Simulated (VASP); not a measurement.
# GaP in VASP: further runs

GaP is run at these levels: LDA; tasks: single point.

All numbers are computed with VASP 6.6.1; they aren't measurements. Logs are shortened: lines on timing, memory, paths and dates and some standing lists are left out, and cuts for length are marked.

## Step 1: The cell of the first run

The cell holds a slab with vacuum, 2 atoms: a = 3.783 Å, b = 3.783 Å, c = 28.000 Å, α = 90.00°, β = 90.00°, γ = 120.00°.

## Step 2: Single point, LDA

INCAR

```
PREC = Accurate
ENCUT = 400
EDIFF = 1E-6
ISMEAR = 0
SIGMA = 0.02
LREAL = False
LASPH = True
NELM = 120
ALGO = Normal
ISIF = 2
LWAVE = False
LCHARG = False
LDIPOL = True
IDIPOL = 3
DIPOL = 0.5 0.5 0.500
NBANDS = 16
GGA_COMPAT = False
NELMDL = -8
```

KPOINTS

```
Automatic mesh
0
Gamma
  9 9 1
```

POSCAR

```
GaP
1.0
    3.7830000000      0.0000000000      0.0000000000
   -1.8915000000      3.2761741025      0.0000000000
    0.0000000000      0.0000000000     28.0000000000
Ga P
1 1
Direct
    0.3333333333      0.6666666667      0.5127500000
    0.6666666667      0.3333333333      0.4872500000
```

Potentials or basis: VASP PAW LDA potentials, release 64 (Ga_d, P).

Launch:

```bash
$ cat potpaw_LDA.64/Ga_d/POTCAR potpaw_LDA.64/P/POTCAR > POTCAR
$ mpirun -np 1 vasp_std > vasp.out
```

OUTCAR:

```text
PREC = Accurate
   ENCUT = 400
   EDIFF = 1E-6
   ISMEAR = 0
   LREAL = False
   LASPH = True
   NELM = 120
   ISIF = 2
   NELMDL = -8

 ion  position               nearest neighbor table
   1  0.333  0.667  0.513-   2 2.30   2 2.30   2 2.30
   2  0.667  0.333  0.487-   1 2.30   1 2.30   1 2.30

  LATTYP: Found a hexagonal cell.
 ALAT       =     3.7830000000
 C/A-ratio  =     7.4015331747

  Lattice vectors:

 A1 = (   3.7830000000,   0.0000000000,   0.0000000000)
 A2 = (  -1.8915000000,   3.2761741025,   0.0000000000)
 A3 = (   0.0000000000,   0.0000000000,  28.0000000000)

Analysis of symmetry for initial positions (statically):
=====================================================================
 Subroutine PRICEL returns:
 Original cell was already a primitive cell.

 Routine SETGRP: Setting up the symmetry group for a
 hexagonal supercell.

 Subroutine GETGRP returns: Found  6 space group operations
 (whereof  6 operations were pure point group operations)
 out of a pool of 24 trial point group operations.

The static configuration has the point symmetry C_3v.

Analysis of symmetry for dynamics (positions and initial velocities):
=====================================================================
 Subroutine PRICEL returns:
 Original cell was already a primitive cell.

 Routine SETGRP: Setting up the symmetry group for a
 hexagonal supercell.

 Subroutine GETGRP returns: Found  6 space group operations
 (whereof  6 operations were pure point group operations)
 out of a pool of 24 trial point group operations.

The dynamic configuration has the point symmetry C_3v.

 Subroutine INISYM returns: Found  6 space group operations
 (whereof  6 operations are pure point group operations),
 and found     1 'primitive' translations

----------------------------------------------------------------------------------------

                                     Primitive cell

  volume of cell :     347.0255

  direct lattice vectors                    reciprocal lattice vectors
     3.783000000  0.000000000  0.000000000     0.264340471  0.152617042  0.000000000
    -1.891500000  3.276174103  0.000000000     0.000000000  0.305234084  0.000000000
     0.000000000  0.000000000 28.000000000     0.000000000  0.000000000  0.035714286

  length of vectors
     3.783000000  3.783000000 28.000000000     0.305234084  0.305234084  0.035714286

  position of ions in fractional coordinates (direct lattice)
[... 72 lines left out ...]
   ISIF   =      2    stress and relaxation
   ISYM   =      2    0-nonsym 1-usesym 2-fastsym
   POTIM  = 0.5000    time-step for ionic-motion
   TEBEG  =    0.0;   TEEND  =   0.0 temperature during run
   PSTRESS=    0.0 pullay stress
   NELECT =      18.0000    total number of electrons
   NUPDOWN=      -1.0000    fix difference up-down
   EMIN   =  10.00;   EMAX   =-10.00  energy-range for DOS
   EFERMI =   0.00;   METHOD = LEGACY
   ISMEAR =     0;   SIGMA  =   0.02  broadening in eV -4-tet -1-fermi 0-gaus
   EFERMI_NEDOS =   21; number of points for ismear=-14 and -15
   IALGO  =     38    algorithm
   IMIX   =      4    mixing-type and parameters
     AMIX     =   0.40;   BMIX     =  1.00
     AMIX_MAG =   1.60;   BMIX_MAG =  1.00
  volume/ion in A,a.u.               =     173.51      1170.92
  Fermi-wavevector in a.u.,A,eV,Ry     =   0.610537  1.153747  5.071643  0.372755
  Thomas-Fermi vector in A             =   1.666134
   LORBIT       =      0    0 simple, 1 ext, 2 COOP (PROOUT), +10 PAW based schemes
   GGA     = CA    functional components
   LHFCALC =     F    Hartree Fock is set to
   AEXX    =    0.0000 exact exchange contribution
   IVDW    =     0    specifies the selected vdW correction
   LEPSILON=     F    determine dielectric tensor
   LRPA    =     F    only Hartree local field effects (RPA)
 non-spin polarized calculation
 Gauss-broadening in eV      SIGMA  =   0.02
  energy-cutoff  :      400.00
  volume of cell :      347.03
 maximum number of plane-waves:      6336
 NGX is ok and might be reduce to    28
   NGX = 13   NGY = 13   NGZ = 91

 dipolmoment           0.000000      0.000000      0.000003 electrons x Angstroem

 number of electron      18.0000013 magnetization

 dipolmoment           0.000000      0.000000     -0.084012 electrons x Angstroem

 Free energy of the ion-electron system (eV)
  ---------------------------------------------------
  ext. energy  EPLUGINS =         0.00000000
  ---------------------------------------------------
  free energy    TOTEN  =        -9.17453808 eV

  energy without entropy =       -9.17453808  energy(sigma->0) =       -9.17453808

 E-fermi :  -3.9158     XC(G=0):  -1.6807

 val. band max:       -4.0579817700   @ k =   0.0000   0.0000   0.0000
 cond. band min:      -2.6428221854   @ k =   0.3333   0.3333   0.0000
 fundamental gap:      1.4151595846
 Fermi energy:        -3.9157797257

 k-point     1 :       0.0000    0.0000    0.0000
  band No.  band energies     occupation
      1     -18.6235      2.00000
      2     -18.5335      2.00000
      3     -18.5335      2.00000
      4     -18.4465      2.00000
      5     -18.4465      2.00000
      6     -15.2268      2.00000
[... 205 lines left out ...]
      3     -18.5334      2.00000
      4     -18.4503      2.00000
      5     -18.4160      2.00000
      6     -12.9053      2.00000
[... 8 lines left out ...]
     15       3.9469      0.00000
     16       4.9053      0.00000

------------------------ aborting loop because EDIFF is reached ----------------------------------------

 vacuum level on the upper side and lower side of the slab       (xc-potential included)        -0.610         0.592

  FORCE on cell =-STRESS in cart. coord.  units (eV):
  Direction    XX          YY          ZZ          XY          YZ          ZX
  --------------------------------------------------------------------------------------
  -------------------------------------------------------------------------------------
  Total       -0.4280363     -0.4280363     -0.7515428      0.0000000      0.0000000      0.0000000
  in kB       -1.9761951     -1.9761951     -3.4697883      0.0000000      0.0000000      0.0000000
  external PRESSURE =      -2.4740595 kB  Pullay stress =       0.0000000 kB

 VOLUME and BASIS-vectors are now :
 -----------------------------------------------------------------------------
  energy-cutoff  :      400.00
  volume of cell :      347.03
      direct lattice vectors                 reciprocal lattice vectors
     3.783000000  0.000000000  0.000000000     0.264340471  0.152617042  0.000000000
    -1.891500000  3.276174103  0.000000000     0.000000000  0.305234084  0.000000000
     0.000000000  0.000000000 28.000000000     0.000000000  0.000000000  0.035714286

 POSITION                                       TOTAL-FORCE (eV/Angst)
 -----------------------------------------------------------------------------------
     -0.00000      2.18412     14.35700         0.000000     -0.000000     -0.975669
      1.89150      1.09206     13.64300        -0.000000      0.000000      0.975669
 -----------------------------------------------------------------------------------
    total drift:                                0.000001     -0.000000      0.001062

  FREE ENERGIE OF THE ION-ELECTRON SYSTEM (eV)
  ---------------------------------------------------
  free  energy   TOTEN  =        -9.1745380816 eV

  energy  without entropy=       -9.1745380816  energy(sigma->0) =       -9.17453808

 vacuum level on the upper side and lower side of the slab         0.464         1.693
```

OSZICAR:

```text
N       E                     dE             d eps       ncg     rms          rms(c)
DAV:   1     0.702054454575E+02    0.70205E+02   -0.65012E+03   480   0.668E+02
DAV:   2    -0.247156861751E+01   -0.72677E+02   -0.70287E+02   464   0.156E+02
DAV:   3    -0.946762413788E+01   -0.69961E+01   -0.69460E+01   504   0.497E+01
[... 19 lines left out ...]
DAV:  23    -0.917452897196E+01   -0.15759E-04   -0.69305E-07   376   0.397E-03    0.134E-03
DAV:  24    -0.917453409576E+01   -0.51238E-05   -0.12228E-07   376   0.207E-03    0.877E-04
DAV:  25    -0.917453671479E+01   -0.26190E-05   -0.46483E-08   376   0.158E-03    0.405E-04
DAV:  26    -0.917453778073E+01   -0.10659E-05   -0.13073E-08   376   0.820E-04    0.273E-04
DAV:  27    -0.917453808163E+01   -0.30090E-06   -0.34954E-09   392   0.413E-04
   1 F= -.91745381E+01 E0= -.91745381E+01  d E =-.308912E-25
```

stdout:

```text
POSCAR found type information on POSCAR GaP
 POSCAR found :  2 types and       2 ions
 scaLAPACK will be used
 LDA part: xc-table for (Slater(with rela. corr.)+CA(PZ))
 , standard interpolation
 POSCAR, INCAR and KPOINTS ok, starting setup
 FFT: planning ... GRIDC
 FFT: planning ... GRID_SOFT
 FFT: planning ... GRID
 WAVECAR not read
 entering main loop
```

It took 1.9 min on 1 thread of Intel Xeon 8481C, shared host; peak memory 0.31 GiB.

What came out:

```yaml
Free_energy: -9.1745 eV
Largest_force: 0.976 eV/Å
Band_gap_on_the_k_mesh: 1.42 eV (least direct gap 1.82 eV)
```

Forces on the atoms (eV/Å):
```
Ga   0.000  0.000 -0.976
P    0.000  0.000  0.976
```

Levels at points of the mesh, in eV from the valence-band top:
| k point | band 7 | band 8 | band 9 | band 10 | band 11 | band 12 |
| --- | --- | --- | --- | --- | --- | --- |
| (0.00, 0.00, 0.00) | -3.08 | 0.00 | 0.00 | 2.03 | 3.11 | 4.61 |

## Step 3: Single point, LDA

This run uses another cell than the first one.

INCAR

```
  PREC = Accurate
  ENCUT = 400
  EDIFF = 1E-6
  ISMEAR = 0
  SIGMA = 0.02
  LREAL = F
  LASPH = T
  NELM = 120
  ALGO = Normal
  ISIF = 2
  LWAVE = F
  LCHARG = F
  LDIPOL = T
  IDIPOL = 3
  DIPOL = 0.5 0.5 0.500
  GGA = CA
  NBANDS = 16
  GGA_COMPAT = F
  NELMDL = -8
```

KPOINTS

```
regular mesh
0
Gamma
  9 9 1
```

POSCAR

```
GaP
1.0
    3.9790000000      0.0000000000      0.0000000000
   -1.9895000000      3.4459150817      0.0000000000
    0.0000000000      0.0000000000     28.0000000000
Ga P
1 1
Direct
    0.3333333333      0.6666666667      0.5025535714
    0.6666666667      0.3333333333      0.4974464286
```

Potentials or basis: VASP PAW LDA potentials, release 64 (Ga_d, P).

Launch:

```bash
$ cat potpaw_LDA.64/Ga_d/POTCAR potpaw_LDA.64/P/POTCAR > POTCAR
$ mpirun -np 1 vasp_std > vasp.out
```

Run time: 94 s. Hardware: 1 thread of Intel Xeon 8481C, shared host; peak memory 0.31 GiB.

The run converged. Its results:

```
Free energy            : -9.2048 eV
Largest force          : 0.010 eV/Å
Band gap on the k mesh : 0.68 eV (least direct gap 1.55 eV)
```

Forces on the atoms (eV/Å):
```
Ga   0.000  0.000  0.010
P    0.000  0.000 -0.010
```

Levels at points of the mesh, in eV from the valence-band top:
```csv
k point,band 6,band 7,band 8,band 9,band 10,band 11,band 12,band 13
"(0.00, 0.00, 0.00)",-11.03,-2.10,-0.87,-0.87,0.68,4.22,4.38,4.38
```

Caveat: semilocal functionals underestimate gaps, and a narrow one can read as zero.

## Step 4: Single point, LDA

This run uses another cell than the first one.

INCAR

```
SYSTEM = GaP
PREC     = Accurate       ! precision mode
ENCUT    = 400            ! plane-wave cutoff, eV
EDIFF    = 1E-6           ! SCF threshold, eV
ISMEAR   = 0              ! smearing method
SIGMA    = 0.02           ! smearing width, eV
LREAL    = .False.        ! projectors in reciprocal space
LASPH    = .True.         ! aspherical terms in the spheres
NELM     = 120            ! most SCF steps
ALGO     = Normal         ! electronic algorithm
ISIF     = 2              ! what is computed and relaxed
LWAVE    = .False.        ! write WAVECAR
LCHARG   = .False.        ! write CHGCAR
LDIPOL   = .True.       
IDIPOL   = 3            
DIPOL    = 0.5 0.5 0.500
GGA      = CA             ! functional
NBANDS   = 16             ! bands
GGA_COMPAT= .False.      
NELMDL   = -8
```

KPOINTS

```
regular mesh
0
Gamma
  9 9 1
  0 0 0
```

POSCAR

```
GaP
1.0
    3.6840000000      0.0000000000      0.0000000000
   -1.8420000000      3.1904375875      0.0000000000
    0.0000000000      0.0000000000     28.0000000000
Ga P
1 1
Direct
    0.3333333333      0.6666666667      0.5101964286
    0.6666666667      0.3333333333      0.4898035714
```

Launch:

```bash
$ cat potpaw_LDA.64/Ga_d/POTCAR potpaw_LDA.64/P/POTCAR > POTCAR
$ mpirun -np 1 vasp_std > vasp.out
```

Wall time 58 s (1 thread of Intel Xeon 8481C, shared host); peak memory 0.27 GiB.

It converged, with:

```yaml
Free_energy: -9.2028 eV
Largest_force: 0.149 eV/Å
Band_gap_on_the_k_mesh: 1.79 eV (least direct gap 2.01 eV)
```

Forces on the atoms (eV/Å):
```
Ga   0.000  0.000 -0.149
P    0.000  0.000  0.149
```

Levels at points of the mesh, in eV from the valence-band top:
```tsv
k point	band 6	band 7	band 8	band 9	band 10	band 11	band 12	band 13
(0.00, 0.00, 0.00)	-11.55	-2.99	0.00	0.00	2.56	3.59	4.85	5.21
```

## Step 5: Single point, LDA

This run uses another cell than the first one.

INCAR

```
PREC = Accurate
ENCUT = 400
EDIFF = 1E-6
ISMEAR = 0
SIGMA = 0.02
LREAL = F
LASPH = T
NELM = 120
ALGO = Normal
ISIF = 2
LWAVE = F
LCHARG = F
LDIPOL = T
IDIPOL = 3
DIPOL = 0.5 0.5 0.500
NBANDS = 16
GGA_COMPAT = F
NELMDL = -8
```

KPOINTS

```
Automatic mesh
0
Gamma
  9 9 1
```

POSCAR

```
GaP
1.0
    3.7330000000      0.0000000000      0.0000000000
   -1.8665000000      3.2328728323      0.0000000000
    0.0000000000      0.0000000000     28.0000000000
Ga P
1 1
Direct
    0.3333333333      0.6666666667      0.5178571429
    0.6666666667      0.3333333333      0.4821428571
```

Launch:

```bash
$ cat potpaw_LDA.64/Ga_d/POTCAR potpaw_LDA.64/P/POTCAR > POTCAR
$ mpirun -np 1 vasp_std > vasp.out
```

It took 80 s on 1 thread of Intel Xeon 8481C, shared host; peak memory 0.26 GiB.

It converged, with:

```
Free energy            : -8.7163 eV
Largest force          : 2.371 eV/Å
Band gap on the k mesh : 0.21 eV (least direct gap 0.71 eV)
```

Forces on the atoms (eV/Å):
```
Ga   0.000  0.000 -2.371
P    0.000  0.000  2.371
```

Levels at points of the mesh, in eV from the valence-band top:
| k point | band 5 | band 6 | band 7 | band 8 | band 9 | band 10 | band 11 | band 12 | band 13 | band 14 |
| --- | --- | --- | --- | --- | --- | --- | --- | --- | --- | --- |
| (0.00, 0.00, 0.00) | -14.86 | -11.52 | -4.31 | 0.00 | 0.00 | 0.71 | 2.84 | 3.50 | 3.94 | 4.68 |

Caveat: semilocal functionals underestimate gaps, and a narrow one can read as zero.

## Step 6: Summary

| cell | gap on the mesh (eV) | largest force (eV/Å) |
| --- | --- | --- |
| a = 3.783, b = 3.783, c = 28.000 Å, angles 90.0, 90.0, 120.0°, 2 atoms, atomic positions A | 1.42 | 0.98 |
| a = 3.979, b = 3.979, c = 28.000 Å, angles 90.0, 90.0, 120.0°, 2 atoms, atomic positions B | 0.68 | 0.01 |
| a = 3.684, b = 3.684, c = 28.000 Å, angles 90.0, 90.0, 120.0°, 2 atoms, atomic positions C | 1.79 | 0.15 |
| a = 3.733, b = 3.733, c = 28.000 Å, angles 90.0, 90.0, 120.0°, 2 atoms, atomic positions D | 0.21 | 2.37 |

Alike in all rows: task single point; level LDA; potentials or basis VASP PAW LDA potentials, release 64 (Ga_d, P); no spin polarisation; k mesh 9 × 9 × 1; cutoff (eV) 400; smearing gaussian 0.02 eV.

Caveats: semilocal functionals underestimate gaps, and a narrow one can read as zero (at least some runs).

Absolute energies hang on the potentials; compare differences alone.
